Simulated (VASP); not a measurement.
# CdGa (P4/mmm) in VASP: further runs, part 2 of 2

VASP 6.6.1.

## (3) Single point, PBE

This run uses another cell than the first one, of 21.28 Å³/atom.

File INCAR:

```
SYSTEM = CdGa
PREC = Accurate
ENCUT = 520
EDIFF = 1E-6
ISMEAR = 0
SIGMA = 0.1
LREAL = .FALSE.
LASPH = .TRUE.
NELM = 80
ALGO = Fast
ISIF = 2
LWAVE = .FALSE.
LCHARG = .FALSE.
GGA = PE
NBANDS = 20
```

File KPOINTS:

```
regular mesh
0
G
  18 18 14
  0 0 0
```

File POSCAR:

```
CdGa
1.0
    3.1656123853      0.0000000000      0.0000000000
    0.0000000000      3.1656123853      0.0000000000
    0.0000000000      0.0000000000      4.2479404136
Cd Ga
1 1
Direct
    0.5000000000      0.5000000000      0.5000000000
    0.0000000000      0.0000000000      0.0000000000
```

Potentials or basis: VASP PAW PBE potentials, release 64 (Cd, Ga_d).

The run is started by

```console
$ cat potpaw_PBE.64/Cd/POTCAR potpaw_PBE.64/Ga_d/POTCAR > POTCAR
$ mpirun -np 1 vasp_std > vasp.out
```

OUTCAR:

```text
SYSTEM = CdGa
   PREC = Accurate
   ENCUT = 520
   EDIFF = 1E-6
   ISMEAR = 0
   LREAL = .FALSE.
   LASPH = .TRUE.
   NELM = 80
   ISIF = 2
   GGA = PE

 ion  position               nearest neighbor table
   1  0.500  0.500  0.500-   2 3.09   2 3.09   2 3.09   2 3.09   2 3.09   2 3.09   2 3.09   2 3.09

   2  0.000  0.000  0.000-   1 3.09   1 3.09   1 3.09   1 3.09   1 3.09   1 3.09   1 3.09   1 3.09

  LATTYP: Found a simple tetragonal cell.
 ALAT       =     3.1656123853
 C/A-ratio  =     1.3419016280

  Lattice vectors:

 A1 = (   3.1656123853,   0.0000000000,   0.0000000000)
 A2 = (   0.0000000000,   3.1656123853,   0.0000000000)
 A3 = (   0.0000000000,   0.0000000000,   4.2479404136)

Analysis of symmetry for initial positions (statically):
=====================================================================
 Subroutine PRICEL returns:
 Original cell was already a primitive cell.

 Routine SETGRP: Setting up the symmetry group for a
 simple tetragonal supercell.

 Subroutine GETGRP returns: Found 16 space group operations
 (whereof 16 operations were pure point group operations)
 out of a pool of 16 trial point group operations.

The static configuration has the point symmetry D_4h.

Analysis of symmetry for dynamics (positions and initial velocities):
=====================================================================
 Subroutine PRICEL returns:
 Original cell was already a primitive cell.

 Routine SETGRP: Setting up the symmetry group for a
 simple tetragonal supercell.

 Subroutine GETGRP returns: Found 16 space group operations
 (whereof 16 operations were pure point group operations)
 out of a pool of 16 trial point group operations.

The dynamic configuration has the point symmetry D_4h.

 Subroutine INISYM returns: Found 16 space group operations
 (whereof 16 operations are pure point group operations),
 and found     1 'primitive' translations

----------------------------------------------------------------------------------------

                                     Primitive cell

  volume of cell :      42.5690

  direct lattice vectors                    reciprocal lattice vectors
     3.165612385  0.000000000  0.000000000     0.315894645  0.000000000  0.000000000
     0.000000000  3.165612385  0.000000000     0.000000000  0.315894645  0.000000000
     0.000000000  0.000000000  4.247940414     0.000000000  0.000000000  0.235408198

  length of vectors
     3.165612385  3.165612385  4.247940414     0.315894645  0.315894645  0.235408198

  position of ions in fractional coordinates (direct lattice)
     0.500000000  0.500000000  0.500000000
     0.000000000  0.000000000  0.000000000

  ion indices of the primitive-cell ions
   primitive index   ion index
                 1           1
                 2           2

----------------------------------------------------------------------------------------

 KPOINTS: regular mesh

Automatic generation of k-mesh.
 Grid dimensions read from file:
 generate k-points for:   18   18   14

 Generating k-lattice:

  Cartesian coordinates                     Fractional coordinates (reciprocal lattice)
     0.017549702  0.000000000  0.000000000     0.055555556  0.000000000  0.000000000
     0.000000000  0.017549702  0.000000000     0.000000000  0.055555556  0.000000000
     0.000000000  0.000000000  0.016814871     0.000000000  0.000000000  0.071428571

  Length of vectors
     0.017549702  0.017549702  0.016814871

  Shift w.r.t. Gamma in fractional coordinates (k-lattice)
     0.000000000  0.000000000  0.000000000

 Subroutine IBZKPT returns following result:
 ===========================================

 Found    440 irreducible k-points:

 Following reciprocal coordinates:
            Coordinates               Weight
  0.000000  0.000000  0.000000      1.000000
  0.055556  0.000000  0.000000      4.000000
  0.111111  0.000000  0.000000      4.000000
  0.166667  0.000000  0.000000      4.000000
  0.222222  0.000000  0.000000      4.000000
  0.277778  0.000000  0.000000      4.000000
[... 16 lines left out ...]
  0.277778  0.111111  0.000000      8.000000
  0.333333  0.111111  0.000000      8.000000
 [... further k-points ...]
   k-points           NKPTS =    440   k-points in BZ     NKDIM =    440   number of bands    NBANDS=     20
   number of dos      NEDOS =    301   number of ions     NIONS =      2
   total plane-waves  NPLWV =  18432
   dimension x,y,z NGX =    24 NGY =   24 NGZ =   32
   dimension x,y,z NGXF=    48 NGYF=   48 NGZF=   64
   ions per type =               1   1
   NGX,Y,Z   is equivalent  to a cutoff of  12.60, 12.60, 12.52 a.u.
   NGXF,Y,Z  is equivalent  to a cutoff of  25.21, 25.21, 25.05 a.u.
 SYSTEM =  CdGa
   PREC   = accura    normal or accurate (medium, high low for compatibility)
   ISTART =      0    job   : 0-new  1-cont  2-samecut
   ICHARG =      2    charge: 1-file 2-atom 10-const
   ISPIN  =      1    spin polarized calculation?
   LNONCOLLINEAR =      F non collinear calculations
   LSORBIT =      F    spin-orbit coupling
   LASPH  =      T    aspherical Exc in radial PAW
   ENCUT  =  520.0 eV  38.22 Ry    6.18 a.u.   5.89  5.89  7.90*2*pi/ulx,y,z
   NELM   =     80;   NELMIN=  2; NELMDL= -5     # of ELM steps
   EDIFF  = 0.1E-05   stopping-criterion for ELM
   LREAL  =      F    real-space projection
   EDIFFG = 0.1E-04   stopping-criterion for IOM
   NSW    =      0    number of steps for IOM
   IBRION =     -1    ionic relax: 0-MD 1-quasi-New 2-CG
   NFREE  =      0    steps in history (QN), initial steepest desc. (CG)
   ISIF   =      2    stress and relaxation
   ISYM   =      2    0-nonsym 1-usesym 2-fastsym
   POTIM  = 0.5000    time-step for ionic-motion
   TEBEG  =    0.0;   TEEND  =   0.0 temperature during run
   PSTRESS=    0.0 pullay stress
   NELECT =      25.0000    total number of electrons
   NUPDOWN=      -1.0000    fix difference up-down
   EMIN   =  10.00;   EMAX   =-10.00  energy-range for DOS
   EFERMI =   0.00;   METHOD = LEGACY
   ISMEAR =     0;   SIGMA  =   0.10  broadening in eV -4-tet -1-fermi 0-gaus
   EFERMI_NEDOS =   21; number of points for ismear=-14 and -15
   IALGO  =     68    algorithm
   IMIX   =      4    mixing-type and parameters
     AMIX     =   0.40;   BMIX     =  1.00
     AMIX_MAG =   1.60;   BMIX_MAG =  1.00
  volume/ion in A,a.u.               =      21.28       143.64
  Fermi-wavevector in a.u.,A,eV,Ry     =   1.370956  2.590731 25.572429  1.879521
  Thomas-Fermi vector in A             =   2.496696
   LORBIT       =      0    0 simple, 1 ext, 2 COOP (PROOUT), +10 PAW based schemes
   GGA     = PE    functional components
   LHFCALC =     F    Hartree Fock is set to
   AEXX    =    0.0000 exact exchange contribution
   IVDW    =     0    specifies the selected vdW correction
   LEPSILON=     F    determine dielectric tensor
   LRPA    =     F    only Hartree local field effects (RPA)
 non-spin polarized calculation
 RMM-DIIS sequential band-by-band and
 Gauss-broadening in eV      SIGMA  =   0.10
  energy-cutoff  :      520.00
  volume of cell :       42.57
 maximum number of plane-waves:      1168
 NGX is ok and might be reduce to    24

 number of electron      25.0000001 magnetization

 Free energy of the ion-electron system (eV)
  ---------------------------------------------------
  ext. energy  EPLUGINS =         0.00000000
  ---------------------------------------------------
  free energy    TOTEN  =        -3.54533478 eV

  energy without entropy =       -3.54137018  energy(sigma->0) =       -3.54335248

 E-fermi :   3.7190     XC(G=0): -10.7721

 val. band max:        3.7127798209   @ k =   0.3889   0.3333   0.5000
 cond. band min:       3.7256713276   @ k =   0.1667   0.1667   0.0000
 fundamental gap:      0.0128915068
 Fermi energy:         3.7189652581

 k-point     1 :       0.0000    0.0000    0.0000
  band No.  band energies     occupation
      1     -11.2006      2.00000
      2     -11.1478      2.00000
      3     -11.0755      2.00000
      4     -11.0755      2.00000
      5     -11.0418      2.00000
      6      -5.9502      2.00000
[... 12 lines left out ...]
     19      17.3335      0.00000
     20      17.3384      0.00000
[... 507 lines left out ...]
 k-point    24 :       0.3333    0.1111    0.0000
  band No.  band energies     occupation
      1     -11.1441      2.00000
      2     -11.1198      2.00000
      3     -11.0851      2.00000
      4     -11.0757      2.00000
      5     -11.0750      2.00000
      6      -5.3064      2.00000
[... 12 lines left out ...]
     19      15.6781      0.00000
     20      17.6439      0.00000

 [... further k-points ...]

------------------------ aborting loop because EDIFF is reached ----------------------------------------

  FORCE on cell =-STRESS in cart. coord.  units (eV):
  Direction    XX          YY          ZZ          XY          YZ          ZX
  --------------------------------------------------------------------------------------
  -------------------------------------------------------------------------------------
  Total        0.0449167      0.0449167      0.0509705      0.0000000     -0.0000000     -0.0000000
  in kB        1.6905365      1.6905365      1.9183837      0.0000000     -0.0000000     -0.0000000
  external PRESSURE =       1.7664856 kB  Pullay stress =       0.0000000 kB

 VOLUME and BASIS-vectors are now :
 -----------------------------------------------------------------------------
  energy-cutoff  :      520.00
  volume of cell :       42.57
      direct lattice vectors                 reciprocal lattice vectors
     3.165612385  0.000000000  0.000000000     0.315894645  0.000000000  0.000000000
     0.000000000  3.165612385  0.000000000     0.000000000  0.315894645  0.000000000
     0.000000000  0.000000000  4.247940414     0.000000000  0.000000000  0.235408198

 POSITION                                       TOTAL-FORCE (eV/Angst)
 -----------------------------------------------------------------------------------
      1.58281      1.58281      2.12397         0.000000      0.000000      0.000000
      0.00000      0.00000      0.00000         0.000000      0.000000      0.000000
 -----------------------------------------------------------------------------------
    total drift:                                0.000000      0.000000     -0.000000

  FREE ENERGIE OF THE ION-ELECTRON SYSTEM (eV)
  ---------------------------------------------------
  free  energy   TOTEN  =        -3.5453347831 eV

  energy  without entropy=       -3.5413701843  energy(sigma->0) =       -3.54335248
```

It took 2.8 min on 1 thread of AMD EPYC 7R13 (Zen 3), shared host; peak memory 0.42 GiB.

What came out:

```yaml
Free_energy: -3.5453 eV
Pressure: 0.2 GPa
Band_gap_on_the_k_mesh: zero (an odd number of electrons rules out a gap without spin polarisation)
```

The gap in the log of VASP goes by the Fermi energy; the results here count the filled bands.